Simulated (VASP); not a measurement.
Set up this calculation in VASP 6.6.1, as the native input.

- Task: single point
- Functional: PBE
- Potentials or basis: VASP PAW PBE potentials, release 64 (Al, Zn, N)
- Cutoff: 520 eV
- k mesh: 1 × 1 × 1
- Occupations: fermi-dirac, width 0.01 eV
- Spin: no spin polarisation
- Dipole correction: no
- Further INCAR settings: LREAL = Auto; ALGO = Normal; EDIFF = 1e-06; NBANDS = 87

The structure of Al15ZnN15 (a cell with a defect) lies in POSCAR:

```
Al15ZnN15
1.0
    6.2595139102      0.0000000601      0.0000000000
   -3.1297570100      5.4208980298      0.0000000000
    0.0000000000      0.0000000000     10.0348065900
Al Zn N
15 1 15
Direct
    0.3292389782      0.1694312346      0.2303223840
    0.3338164689      0.1648279519      0.7523863514
    0.1644987780      0.3341691603      0.9913791191
    0.3333734595      0.6677727856      0.2474513664
    0.1643085478      0.8246964395      0.5014682990
    0.3345270857      0.6654476777      0.7502710821
    0.1653233607      0.8312065347      0.9978215302
    0.8309074747      0.1653023352      0.2474581385
    0.6739757767      0.3343464816      0.5014660285
    0.8332176229      0.1641321215      0.7502670583
    0.6674630605      0.3333374540      0.9978199121
    0.8313694521      0.6672991121      0.2484433617
    0.6646483039      0.8340358198      0.4982588850
    0.8326938457      0.6659478577      0.7477840633
    0.6660459474      0.8326321500      0.9988103197
    0.1799627198      0.3187382894      0.4997774012
    0.1631146893      0.3355610489      0.1859931664
    0.3343865107      0.1642846599      0.9466729628
    0.1678039586      0.3308653960      0.7143446541
    0.3410425493      0.6810964626      0.4368956238
    0.1640472912      0.8345184779      0.1913148663
    0.3338344159      0.6697004262      0.9435363619
    0.1679190486      0.8330571612      0.6922038285
    0.8176130882      0.1576510638      0.4369024311
    0.6641527480      0.3346132317      0.1913118571
    0.8289764242      0.1648391189      0.9435301415
    0.6655837335      0.3307195635      0.6922076317
    0.8323013251      0.6663539245      0.4424497008
    0.6667347052      0.8319489016      0.1903633889
    0.8335400063      0.6651198948      0.9406885015
    0.6664212922      0.8322362403      0.6916220798
```

One way to write it, as run:

INCAR

```
SYSTEM = Al15ZnN15
  PREC = Accurate
  ENCUT = 520
  EDIFF = 1E-6
  ISMEAR = -1
  SIGMA = 0.01
  LREAL = Auto
  LASPH = .True.
  NELM = 120
  ALGO = Normal
  ISIF = 2
  LWAVE = .False.
  LCHARG = .False.
  GGA = PE
  NBANDS = 87
  GGA_COMPAT = .False.
```

KPOINTS

```
regular mesh
0
Gamma
  1 1 1
  0 0 0
```

Potentials or basis: VASP PAW PBE potentials, release 64 (Al, Zn, N).

Command:

```console
$ cat potpaw_PBE.64/Al/POTCAR potpaw_PBE.64/Zn/POTCAR potpaw_PBE.64/N/POTCAR > POTCAR
$ mpirun -np 1 vasp_gam > vasp.out
```

It gave:

* Pressure: 1.4 GPa
* Largest force: 0.036 eV/Å
* Band gap on the k mesh: 3.67 eV

Caveat: the k points lie up to 1.16 Å⁻¹ apart, too coarse for converged energies, forces and pressures.

It took 54 s on 1 thread of AMD EPYC 7R43 64-Core Processor (Zen 3), on a shared host, peak memory 0.37 GiB.
